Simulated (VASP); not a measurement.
# AlAsH2 in VASP: single point with PBE+D3(BJ)

Aim: the single point of AlAsH2 with PBE+D3(BJ).

All numbers are computed with VASP 6.6.1; they aren't measurements. Logs are shortened: lines on timing, memory, paths and dates and some standing lists are left out, and cuts for length are marked.

## Step 1: The cell of the first run

The cell holds a slab with vacuum, 4 atoms: a = 4.271 Å, b = 4.119 Å, c = 32.000 Å, α = 90.00°, β = 90.00°, γ = 121.22°.

## Step 2: Single point, PBE+D3(BJ) (strain along x +0.050, then relaxed in part)

Contents of INCAR:

```
PREC = Accurate ; ENCUT = 400
EDIFF = 1E-6 ; ISMEAR = 0
SIGMA = 0.02 ; LREAL = False
LASPH = True ; NELM = 120
ALGO = Normal ; ISIF = 2
LWAVE = False ; LCHARG = False
LDIPOL = True ; IDIPOL = 3
DIPOL = 0.5 0.5 0.500 ; GGA = PE
IVDW = 12 ; NBANDS = 13
GGA_COMPAT = False ; NELMDL = -8
```

Contents of KPOINTS:

```
regular mesh
0
Gamma
  6 6 1
```

Contents of POSCAR:

```
AlAsH2
1.0
    4.2710617189      0.0000000000      0.0000000000
   -2.1355308595      3.5227123330      0.0000000000
    0.0000000000      0.0000000000     32.0000000000
Al As H
1 1 2
Direct
    0.3332412165      0.6664824331      0.5113834084
    0.6718109060      0.3436218120      0.4878961633
    0.3268369725      0.6536739449      0.5609528164
    0.6681109050      0.3362218100      0.4403926119
```

Potentials or basis: VASP PAW PBE potentials, release 64 (Al, As, H).

Started as:

```sh
> cat potpaw_PBE.64/Al/POTCAR potpaw_PBE.64/As/POTCAR potpaw_PBE.64/H/POTCAR > POTCAR
> mpirun -np 1 vasp_std > vasp.out
```

OUTCAR:

```text
PREC = Accurate
   ENCUT = 400
   EDIFF = 1E-6
   ISMEAR = 0
   LREAL = False
   LASPH = True
   NELM = 120
   ISIF = 2
   GGA = PE
   IVDW = 12
   NELMDL = -8
 IVDW          = 12

 ion  position               nearest neighbor table
   1  0.333  0.666  0.511-   3 1.59   2 2.50   2 2.53   2 2.53
   2  0.672  0.344  0.488-   4 1.52   1 2.50   1 2.53   1 2.53
   3  0.327  0.654  0.561-   1 1.59
   4  0.668  0.336  0.440-   2 1.52

  Warning from LATTYP: Monoclinic adjustment (A1->A3, A2->A1, A3->A2)!
  LATTYP: Found a base centered orthorhombic cell.
 ALAT       =     4.2710617189
 B/A-ratio  =     1.6495721977
 C/A-ratio  =     7.4922822722

  Lattice vectors:

 A1 = (   2.1355308595,  -3.5227123330,   0.0000000000)
 A2 = (   2.1355308594,   3.5227123330,   0.0000000000)
 A3 = (   0.0000000000,   0.0000000000,  32.0000000000)

Analysis of symmetry for initial positions (statically):
=====================================================================
 Subroutine PRICEL returns:
 Original cell was already a primitive cell.

 Routine SETGRP: Setting up the symmetry group for a
 base centered orthorhombic supercell.

 Subroutine GETGRP returns: Found  2 space group operations
 (whereof  2 operations were pure point group operations)
 out of a pool of  8 trial point group operations.

The static configuration has the point symmetry C_1h.

Analysis of symmetry for dynamics (positions and initial velocities):
=====================================================================
 Subroutine PRICEL returns:
 Original cell was already a primitive cell.

 Routine SETGRP: Setting up the symmetry group for a
 base centered orthorhombic supercell.

 Subroutine GETGRP returns: Found  2 space group operations
 (whereof  2 operations were pure point group operations)
 out of a pool of  8 trial point group operations.

The dynamic configuration has the point symmetry C_1h.

 Subroutine INISYM returns: Found  2 space group operations
 (whereof  2 operations are pure point group operations),
 and found     1 'primitive' translations

----------------------------------------------------------------------------------------

                                     Primitive cell

  volume of cell :     481.4631

  direct lattice vectors                    reciprocal lattice vectors
     4.271061719  0.000000000  0.000000000     0.234133821  0.141936086  0.000000000
    -2.135530860  3.522712333  0.000000000     0.000000000  0.283872172  0.000000000
     0.000000000  0.000000000 32.000000000     0.000000000  0.000000000  0.031250000

  length of vectors
     4.271061719  4.119465285 32.000000000     0.273796455  0.283872172  0.031250000

  position of ions in fractional coordinates (direct lattice)
     0.333241216  0.666482433  0.511383408
     0.671810906  0.343621812  0.487896163
     0.326836972  0.653673945  0.560952816
     0.668110905  0.336221810  0.440392612

  ion indices of the primitive-cell ions
   primitive index   ion index
                 1           1
                 2           2
                 3           3
                 4           4

----------------------------------------------------------------------------------------

 KPOINTS: regular mesh

Automatic generation of k-mesh.
 Grid dimensions read from file:
 generate k-points for:    6    6    1

 Generating k-lattice:

  Cartesian coordinates                     Fractional coordinates (reciprocal lattice)
     0.039022304  0.023656014  0.000000000     0.166666667  0.000000000  0.000000000
     0.000000000  0.047312029  0.000000000     0.000000000  0.166666667  0.000000000
     0.000000000  0.000000000  0.031250000     0.000000000  0.000000000  1.000000000

  Length of vectors
     0.045632742  0.047312029  0.031250000

  Shift w.r.t. Gamma in fractional coordinates (k-lattice)
     0.000000000  0.000000000  0.000000000

 Subroutine IBZKPT returns following result:
 ===========================================

 Found     13 irreducible k-points:

 Following reciprocal coordinates:
            Coordinates               Weight
  0.000000  0.000000  0.000000      1.000000
  0.166667  0.000000  0.000000      4.000000
  0.333333  0.000000  0.000000      4.000000
  0.500000 -0.000000  0.000000      2.000000
  0.000000  0.166667  0.000000      2.000000
  0.166667  0.166667  0.000000      4.000000
  0.333333  0.166667  0.000000      4.000000
  0.500000  0.166667  0.000000      4.000000
 -0.333333  0.166667  0.000000      2.000000
  0.000000  0.333333  0.000000      2.000000
  0.166667  0.333333  0.000000      4.000000
  0.333333  0.333333  0.000000      2.000000
  0.000000  0.500000  0.000000      1.000000
   k-points           NKPTS =     13   k-points in BZ     NKDIM =     13   number of bands    NBANDS=     13
   number of dos      NEDOS =    301   number of ions     NIONS =      4
   total plane-waves  NPLWV = 164640
   dimension x,y,z NGX =    28 NGY =   28 NGZ =  210
   dimension x,y,z NGXF=    56 NGYF=   56 NGZF=  420
   ions per type =               1   1   2
   NGX,Y,Z   is equivalent  to a cutoff of  10.90, 11.30, 10.91 a.u.
   NGXF,Y,Z  is equivalent  to a cutoff of  21.80, 22.60, 21.82 a.u.
 SYSTEM =  unknown system
   PREC   = accura    normal or accurate (medium, high low for compatibility)
   ISTART =      0    job   : 0-new  1-cont  2-samecut
   ICHARG =      2    charge: 1-file 2-atom 10-const
   ISPIN  =      1    spin polarized calculation?
   LNONCOLLINEAR =      F non collinear calculations
   LSORBIT =      F    spin-orbit coupling
   LASPH  =      T    aspherical Exc in radial PAW
   ENCUT  =  400.0 eV  29.40 Ry    5.42 a.u.   6.97  6.72 52.18*2*pi/ulx,y,z
   NELM   =    120;   NELMIN=  2; NELMDL= -8     # of ELM steps
   EDIFF  = 0.1E-05   stopping-criterion for ELM
   LREAL  =      F    real-space projection
   EDIFFG = 0.1E-04   stopping-criterion for IOM
   NSW    =      0    number of steps for IOM
   IBRION =     -1    ionic relax: 0-MD 1-quasi-New 2-CG
   NFREE  =      0    steps in history (QN), initial steepest desc. (CG)
   ISIF   =      2    stress and relaxation
   ISYM   =      2    0-nonsym 1-usesym 2-fastsym
   POTIM  = 0.5000    time-step for ionic-motion
   TEBEG  =    0.0;   TEEND  =   0.0 temperature during run
   PSTRESS=    0.0 pullay stress
   NELECT =      10.0000    total number of electrons
   NUPDOWN=      -1.0000    fix difference up-down
   EMIN   =  10.00;   EMAX   =-10.00  energy-range for DOS
   EFERMI =   0.00;   METHOD = LEGACY
   ISMEAR =     0;   SIGMA  =   0.02  broadening in eV -4-tet -1-fermi 0-gaus
   EFERMI_NEDOS =   21; number of points for ismear=-14 and -15
   IALGO  =     38    algorithm
   IMIX   =      4    mixing-type and parameters
     AMIX     =   0.40;   BMIX     =  1.00
     AMIX_MAG =   1.60;   BMIX_MAG =  1.00
  volume/ion in A,a.u.               =     120.37       812.27
  Fermi-wavevector in a.u.,A,eV,Ry     =   0.450008  0.850392  2.755281  0.202507
  Thomas-Fermi vector in A             =   1.430422
   LORBIT       =      0    0 simple, 1 ext, 2 COOP (PROOUT), +10 PAW based schemes
   GGA     = PE    functional components
   LHFCALC =     F    Hartree Fock is set to
   AEXX    =    0.0000 exact exchange contribution
   IVDW    =    12    specifies the selected vdW correction
   LEPSILON=     F    determine dielectric tensor
   LRPA    =     F    only Hartree local field effects (RPA)
 non-spin polarized calculation
 Gauss-broadening in eV      SIGMA  =   0.02
  energy-cutoff  :      400.00
  volume of cell :      481.46
 maximum number of plane-waves:      8795
   NGX = 13   NGY = 13   NGZ =105

 number of electron      10.0000001 magnetization

 dipolmoment           0.000000      0.000000      0.135176 electrons x Angstroem

 Free energy of the ion-electron system (eV)
  ---------------------------------------------------
  ext. energy  EPLUGINS =         0.00000000
  ---------------------------------------------------
  free energy    TOTEN  =       -15.36594948 eV

  energy without entropy =      -15.36594948  energy(sigma->0) =      -15.36594948

 E-fermi :  -4.6570     XC(G=0):  -1.4857

 val. band max:       -4.7959267890   @ k =   0.0000   0.0000   0.0000
 cond. band min:      -2.6235323936   @ k =   0.0000   0.0000   0.0000
 fundamental gap:      2.1723943954
 Fermi energy:        -4.6569673810

 k-point     1 :       0.0000    0.0000    0.0000
  band No.  band energies     occupation
      1     -15.6719      2.00000
      2      -9.5789      2.00000
      3      -6.5039      2.00000
      4      -5.0750      2.00000
      5      -4.7959      2.00000
      6      -2.6235      0.00000
      7      -0.7941      0.00000
      8       0.1286      0.00000
      9       0.2526      0.00000
     10       0.4247      0.00000
     11       0.7199      0.00000
     12       1.1336      0.00000
     13       1.5277      0.00000

 k-point     2 :       0.1667    0.0000    0.0000
  band No.  band energies     occupation
      1     -15.5244      2.00000
      2      -9.4974      2.00000
      3      -6.8773      2.00000
      4      -5.9359      2.00000
      5      -5.1413      2.00000
      6      -1.5220      0.00000
      7      -0.6967      0.00000
      8       0.2127      0.00000
      9       0.5616      0.00000
     10       0.9073      0.00000
     11       1.0940      0.00000
     12       1.3129      0.00000
     13       1.7298      0.00000

 k-point     3 :       0.3333    0.0000    0.0000
  band No.  band energies     occupation
      1     -15.1849      2.00000
      2      -9.4346      2.00000
      3      -8.0141      2.00000
      4      -6.1938      2.00000
      5      -5.5841      2.00000
      6      -1.6415      0.00000
      7      -0.3792      0.00000
      8       0.5210      0.00000
      9       1.2855      0.00000
     10       1.5891      0.00000
     11       2.0525      0.00000
     12       2.1919      0.00000
     13       2.6817      0.00000

 k-point     4 :       0.5000   -0.0000    0.0000
  band No.  band energies     occupation
      1     -14.9843      2.00000
      2      -9.5820      2.00000
      3      -8.3380      2.00000
      4      -6.2494      2.00000
      5      -5.7658      2.00000
      6      -1.7825      0.00000
      7      -0.5335      0.00000
      8       0.3189      0.00000
      9       2.1247      0.00000
     10       2.3799      0.00000
     11       2.7448      0.00000
     12       3.0671      0.00000
     13       3.1564      0.00000

 k-point     5 :       0.0000    0.1667    0.0000
  band No.  band energies     occupation
      1     -15.5095      2.00000
      2      -9.4813      2.00000
      3      -6.7795      2.00000
      4      -5.8519      2.00000
      5      -5.4114      2.00000
      6      -1.7243      0.00000
      7      -0.6367      0.00000
      8       0.3868      0.00000
      9       0.5962      0.00000
     10       0.9279      0.00000
     11       0.9593      0.00000
     12       1.3388      0.00000
     13       1.7737      0.00000
[... 81 lines left out ...]
 k-point    11 :       0.1667    0.3333    0.0000
  band No.  band energies     occupation
      1     -14.9336      2.00000
      2      -9.3893      2.00000
      3      -8.1819      2.00000
      4      -6.8142      2.00000
      5      -6.0498      2.00000
      6      -1.0155      0.00000
      7      -0.1671      0.00000
      8       0.3241      0.00000
      9       1.2258      0.00000
     10       2.2562      0.00000
     11       2.6308      0.00000
     12       2.7658      0.00000
     13       3.2454      0.00000

 k-point    12 :       0.3333    0.3333    0.0000
  band No.  band energies     occupation
      1     -14.8581      2.00000
      2      -9.3934      2.00000
      3      -8.2339      2.00000
      4      -7.2935      2.00000
      5      -6.0676      2.00000
      6      -0.1851      0.00000
      7       0.0635      0.00000
      8       0.8739      0.00000
      9       1.5880      0.00000
     10       2.3390      0.00000
     11       2.7574      0.00000
     12       3.3506      0.00000
     13       3.6483      0.00000

 k-point    13 :       0.0000    0.5000    0.0000
  band No.  band energies     occupation
      1     -14.9099      2.00000
      2      -9.4657      2.00000
      3      -8.2811      2.00000
      4      -6.2450      2.00000
      5      -6.1425      2.00000
      6      -2.2254      0.00000
      7      -0.4401      0.00000
      8       0.3960      0.00000
      9       2.0362      0.00000
     10       2.2122      0.00000
     11       2.9062      0.00000
     12       3.2609      0.00000
     13       3.3507      0.00000

------------------------ aborting loop because EDIFF is reached ----------------------------------------

 vacuum level on the upper side and lower side of the slab       (xc-potential included)         0.789        -0.806

 Edisp (eV)   -0.33231

 E8    (eV) :    -0.1407

  FORCE on cell =-STRESS in cart. coord.  units (eV):
  Direction    XX          YY          ZZ          XY          YZ          ZX
  --------------------------------------------------------------------------------------
  -------------------------------------------------------------------------------------
  Total      -1.68687    -0.65001     0.05306     0.00000    -0.00024     0.00000
  in kB      -5.61345    -2.16306     0.17656     0.00000    -0.00080     0.00000
  external pressure =       -2.53 kB  Pullay stress =        0.00 kB

 VOLUME and BASIS-vectors are now :
 -----------------------------------------------------------------------------
  energy-cutoff  :      400.00
  volume of cell :      481.46
      direct lattice vectors                 reciprocal lattice vectors
     4.271061719  0.000000000  0.000000000     0.234133821  0.141936086  0.000000000
    -2.135530860  3.522712333  0.000000000     0.000000000  0.283872172  0.000000000
     0.000000000  0.000000000 32.000000000     0.000000000  0.000000000  0.031250000

 POSITION                                       TOTAL-FORCE (eV/Angst)
 -----------------------------------------------------------------------------------
     -0.00000      2.34783     16.36427         0.000000     -0.000743     -0.001652
      2.13553      1.21048     15.61268        -0.000000      0.002138      0.083155
      0.00000      2.30271     17.95049         0.000000     -0.000521      0.010821
      2.13553      1.18441     14.09256         0.000000     -0.000874     -0.092324
 -----------------------------------------------------------------------------------
    total drift:                                0.000000      0.000006     -0.000075

  FREE ENERGIE OF THE ION-ELECTRON SYSTEM (eV)
  ---------------------------------------------------
  free  energy   TOTEN  =       -15.6982572959 eV

  energy  without entropy=      -15.6982572959  energy(sigma->0) =      -15.69825730

 vacuum level on the upper side and lower side of the slab         1.755         0.131
```

It took 2 min on 1 thread of Intel Xeon (Emerald Rapids), shared host; peak memory 0.44 GiB.

Results:

| Property | Result |
| --- | --- |
| Free energy | -15.6983 eV |
| Largest force | 0.092 eV/Å |
| Band gap on the k mesh | 2.17 eV |
| Dispersion energy per atom | -0.083 eV |

Forces on the atoms (eV/Å):
```
Al   0.000 -0.001 -0.002
As   0.000  0.002  0.083
H    0.000 -0.001  0.011
H    0.000 -0.001 -0.092
```

Caveat: the cell differs from its parent crystal (strain along x +0.050, then relaxed in part).
